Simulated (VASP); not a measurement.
# NiO (F-43m) in VASP: single point with PBE+U

Aim: the single point of NiO with PBE+U.

All numbers are computed with VASP 6.6.1; they aren't measurements. Logs are shortened: lines on timing, memory, paths and dates and some standing lists are left out, and cuts for length are marked.

## 1. The cell of the first run

The structure is cubic, space group F-43m (No. 216). The conventional cell has a = 4.643 Å, b = 4.643 Å, c = 4.643 Å, α = 90.00°, β = 90.00°, γ = 90.00°. Within 2.7 Å of Ni (site symmetry -43m) lie 4 O at 2.01 Å. Within 2.7 Å of O (site symmetry -43m) lie 4 Ni at 2.01 Å.

## 2. Single point, PBE+U, collinear spin, ferromagnetic start (12.51 Å³/atom)

INCAR reads:

```
PREC = Accurate
ENCUT = 700
EDIFF = 1E-6
ISMEAR = 0
SIGMA = 0.05
LREAL = F
LASPH = T
NELM = 200
ALGO = Normal
ISIF = 2
LWAVE = F
LCHARG = T
ISPIN = 2
MAGMOM = 1.89 0.13
LORBIT = 11
LMAXMIX = 4
LDAU = T
LDAUTYPE = 2
LDAUL = 2 -1
LDAUU = 6.2 0
LDAUJ = 0 0
LDAUPRINT = 1
GGA = PE
LELF = T
LVHAR = T
NBANDS = 23
GGA_COMPAT = F
```

KPOINTS reads:

```
regular mesh
0
Gamma
  10 10 10
```

POSCAR reads:

```
NiO
1.0
    0.0000000000      2.3215458109      2.3215458109
    2.3215458109      0.0000000000      2.3215458109
    2.3215458109      2.3215458109      0.0000000000
Ni O
1 1
Direct
    0.0000000000      0.0000000000      0.0000000000
    0.2500000000      0.2500000000      0.2500000000
```

Potentials or basis: VASP PAW PBE potentials, release 64 (Ni_sv_GW, O).

Started as:

```
$ cat potpaw_PBE.64/Ni_sv_GW/POTCAR potpaw_PBE.64/O/POTCAR > POTCAR
$ mpirun -np 1 vasp_std > vasp.out
```

OUTCAR:

```text
PREC = Accurate
   ENCUT = 700
   EDIFF = 1E-6
   ISMEAR = 0
   LREAL = F
   LASPH = T
   NELM = 200
   ISIF = 2
   ISPIN = 2
   LORBIT = 11
   GGA = PE

 ion  position               nearest neighbor table
   1  0.000  0.000  0.000-   2 2.01   2 2.01   2 2.01   2 2.01
   2  0.250  0.250  0.250-   1 2.01   1 2.01   1 2.01   1 2.01

  LATTYP: Found a face centered cubic cell.
 ALAT       =     4.6430916218

  Lattice vectors:

 A1 = (   0.0000000000,   2.3215458109,   2.3215458109)
 A2 = (   2.3215458109,   0.0000000000,   2.3215458109)
 A3 = (   2.3215458109,   2.3215458109,   0.0000000000)

Analysis of symmetry for initial positions (statically):
=====================================================================
 Subroutine PRICEL returns:
 Original cell was already a primitive cell.

 Routine SETGRP: Setting up the symmetry group for a
 face centered cubic supercell.

 Subroutine GETGRP returns: Found 24 space group operations
 (whereof 24 operations were pure point group operations)
 out of a pool of 48 trial point group operations.

The static configuration has the point symmetry T_d .

Analysis of symmetry for dynamics (positions and initial velocities):
=====================================================================
 Subroutine PRICEL returns:
 Original cell was already a primitive cell.

 Routine SETGRP: Setting up the symmetry group for a
 face centered cubic supercell.

 Subroutine GETGRP returns: Found 24 space group operations
 (whereof 24 operations were pure point group operations)
 out of a pool of 48 trial point group operations.

The dynamic configuration has the point symmetry T_d .

Analysis of structural, dynamic, and magnetic symmetry:
=====================================================================
[... 175 lines left out ...]
  o =  0.3843  v =  0.0000  0.0000  0.0000  0.0000  0.0000  1.0000  0.0000  0.0000  0.0000  0.0000      0.0000  0.0000  0.0000  0.0000  0.0000  0.0000  0.0000  0.0000  0.0000  0.0000
  o =  0.3843  v =  0.0000  0.0000  0.0000  0.0000  0.0000  0.0000 -0.2368  0.0000  0.9716 -0.0000      0.0000  0.0000  0.0000  0.0000  0.0000  0.0000  0.0000  0.0000  0.0000  0.0000
  o =  0.9260  v =  0.0000  0.0000  0.0000  0.0000  0.0000  0.0000 -0.0000  0.7505 -0.0000 -0.6609      0.0000  0.0000  0.0000  0.0000  0.0000  0.0000  0.0000  0.0000  0.0000  0.0000
  o =  0.9260  v =  0.0000  0.0000  0.0000  0.0000  0.0000  0.0000 -0.0000  0.6609  0.0000  0.7505      0.0000  0.0000  0.0000  0.0000  0.0000  0.0000  0.0000  0.0000  0.0000  0.0000
  o =  0.9410  v =  0.0000 -0.0000  0.3611 -0.0000  0.9325  0.0000  0.0000  0.0000  0.0000  0.0000      0.0000  0.0000  0.0000  0.0000  0.0000  0.0000  0.0000  0.0000  0.0000  0.0000
  o =  0.9410  v =  0.0000  0.0000 -0.9325 -0.0000  0.3611  0.0000  0.0000  0.0000  0.0000  0.0000      0.0000  0.0000  0.0000  0.0000  0.0000  0.0000  0.0000  0.0000  0.0000  0.0000
  o =  0.9507  v =  1.0000  0.0000  0.0000  0.0000  0.0000  0.0000  0.0000  0.0000  0.0000  0.0000      0.0000  0.0000  0.0000  0.0000  0.0000  0.0000  0.0000  0.0000  0.0000  0.0000
  o =  0.9507  v =  0.0000  0.4876  0.0000  0.8731  0.0000  0.0000  0.0000  0.0000  0.0000  0.0000      0.0000  0.0000  0.0000  0.0000  0.0000  0.0000  0.0000  0.0000  0.0000  0.0000
  o =  0.9507  v =  0.0000  0.8731  0.0000 -0.4876  0.0000  0.0000  0.0000  0.0000  0.0000  0.0000      0.0000  0.0000  0.0000  0.0000  0.0000  0.0000  0.0000  0.0000  0.0000  0.0000

 number of electron      23.9999996 magnetization       2.0021786

 Free energy of the ion-electron system (eV)
  ---------------------------------------------------
  ext. energy  EPLUGINS =         0.00000000
  ---------------------------------------------------
  free energy    TOTEN  =        -8.75150969 eV

  energy without entropy =       -8.74778158  energy(sigma->0) =       -8.74964563

 E-fermi :   4.5617     XC(G=0): -10.9124

 val. band max:        4.5597765536   @ k =  -0.4000   0.5000   0.1000
 cond. band min:       4.5749200913   @ k =   0.5000   0.4000   0.0000
 fundamental gap:      0.0151435377
 Fermi energy:         4.5617436021

 spin component 1

 k-point     1 :       0.0000    0.0000    0.0000
  band No.  band energies     occupation
      1    -100.8143      1.00000
      2     -61.1896      1.00000
      3     -61.1896      1.00000
      4     -61.1896      1.00000
      5     -15.1452      1.00000
      6      -3.1775      1.00000
[... 1241 lines left out ...]
     22      31.3019      0.00000
     23      31.7556      0.00000

 [... further k-points ...]

------------------------ aborting loop because EDIFF is reached ----------------------------------------

  FORCE on cell =-STRESS in cart. coord.  units (eV):
  Direction    XX          YY          ZZ          XY          YZ          ZX
  --------------------------------------------------------------------------------------
  -------------------------------------------------------------------------------------
  Total       -1.7639938     -1.7639938     -1.7639938     -0.0000000     -0.0000000      0.0000000
  in kB     -112.9395017   -112.9395017   -112.9395017     -0.0000000     -0.0000000      0.0000000
  external PRESSURE =    -112.9395017 kB  Pullay stress =       0.0000000 kB

 VOLUME and BASIS-vectors are now :
 -----------------------------------------------------------------------------
  energy-cutoff  :      700.00
  volume of cell :       25.02
      direct lattice vectors                 reciprocal lattice vectors
     0.000000000  2.321545811  2.321545811    -0.215373738  0.215373738  0.215373738
     2.321545811  0.000000000  2.321545811     0.215373738 -0.215373738  0.215373738
     2.321545811  2.321545811  0.000000000     0.215373738  0.215373738 -0.215373738

 POSITION                                       TOTAL-FORCE (eV/Angst)
 -----------------------------------------------------------------------------------
      0.00000      0.00000      0.00000         0.000000      0.000000      0.000000
      1.16077      1.16077      1.16077        -0.000000     -0.000000     -0.000000
 -----------------------------------------------------------------------------------
    total drift:                               -0.000000     -0.000000     -0.000000

  FREE ENERGIE OF THE ION-ELECTRON SYSTEM (eV)
  ---------------------------------------------------
  free  energy   TOTEN  =        -8.7515096902 eV

  energy  without entropy=       -8.7477815780  energy(sigma->0) =       -8.74964563

 total charge

# of ion       s       p       d       f       tot
--------------------------------------------------
    1        2.168   6.220   7.713   0.007  16.108
    2        1.546   3.413   0.000   0.000   4.959
--------------------------------------------------
tot          3.714   9.633   7.713   0.007  21.067

 magnetization (x)

# of ion       s       p       d       f       tot
--------------------------------------------------
    1        0.005   0.015   1.727   0.001   1.747
    2        0.014   0.250   0.000   0.000   0.264
--------------------------------------------------
tot          0.019   0.265   1.727   0.001   2.011
```

OSZICAR:

```text
N       E                     dE             d eps       ncg     rms          rms(c)
DAV:   1     0.277553050410E+03    0.27755E+03   -0.14978E+04  6538   0.380E+03
DAV:   2     0.274315478858E+01   -0.27481E+03   -0.26106E+03  6970   0.911E+02
DAV:   3    -0.123448973596E+02   -0.15088E+02   -0.15037E+02  6863   0.215E+02
DAV:   4    -0.126369108390E+02   -0.29201E+00   -0.29198E+00  6032   0.166E+01
DAV:   5    -0.126459273136E+02   -0.90165E-02   -0.90163E-02  5693   0.270E+00    0.175E+01
DAV:   6    -0.108126301338E+02    0.18333E+01   -0.53559E+01  7514   0.380E+02    0.197E+01
DAV:   7    -0.851617614825E+01    0.22965E+01   -0.20914E+01  6259   0.256E+02    0.403E+00
DAV:   8    -0.875124159660E+01   -0.23507E+00   -0.83401E-01  6966   0.285E+01    0.275E+00
DAV:   9    -0.875846570893E+01   -0.72241E-02   -0.33893E-01  8083   0.509E+01    0.160E+00
DAV:  10    -0.874157170018E+01    0.16894E-01   -0.12362E-01  7349   0.176E+01    0.520E-01
DAV:  11    -0.875129059624E+01   -0.97189E-02   -0.92301E-03  6978   0.357E+00    0.148E-01
DAV:  12    -0.875149804209E+01   -0.20745E-03   -0.45612E-04  6929   0.518E-01    0.106E-01
DAV:  13    -0.875150497604E+01   -0.69339E-05   -0.80940E-04  7163   0.138E+00    0.323E-02
DAV:  14    -0.875150787945E+01   -0.29034E-05   -0.32107E-05  7028   0.477E-01    0.928E-03
DAV:  15    -0.875150949831E+01   -0.16189E-05   -0.26519E-06  5231   0.154E-01    0.451E-03
DAV:  16    -0.875150969021E+01   -0.19190E-06   -0.11881E-06  4185   0.441E-02
   1 F= -.87515097E+01 E0= -.87496456E+01  d E =-.372811E-02  mag=     2.0020
```

stdout:

```text
POSCAR found type information on POSCAR NiO
 POSCAR found :  2 types and       2 ions
 scaLAPACK will be used
 LDA part: xc-table for (Slater+PW92), standard interpolation
 POSCAR, INCAR and KPOINTS ok, starting setup
 FFT: planning ... GRIDC
 FFT: planning ... GRID_SOFT
 FFT: planning ... GRID
 WAVECAR not read
 entering main loop
```

It took 67 s on 1 thread of Intel Xeon 6975P-C (Granite Rapids), shared host; peak memory 0.23 GiB.

Results:

```
Free energy                                           : -8.7515 eV
Pressure                                              : -11.3 GPa
Band gap on the k mesh                                : zero (filled and empty bands overlap)
Net moment                                            : 2.00 μB per cell
Site moments                                          : Ni +1.75; O +0.26 μB
Valence electrons inside the program's atomic spheres : Ni 16.11; O 4.96
```

Eigenvalues of the final occupation matrices:
```tsv
site	spin	trace	eigenvalues
site 1 d	1	4.73	0.94 0.94 0.95 0.95 0.95
site 1 d	2	3.00	0.38 0.38 0.38 0.93 0.93
```

Caveat: the cell stands under tension; a cell with one magnetic atom can't hold antiferromagnetic order, which such compounds often take.
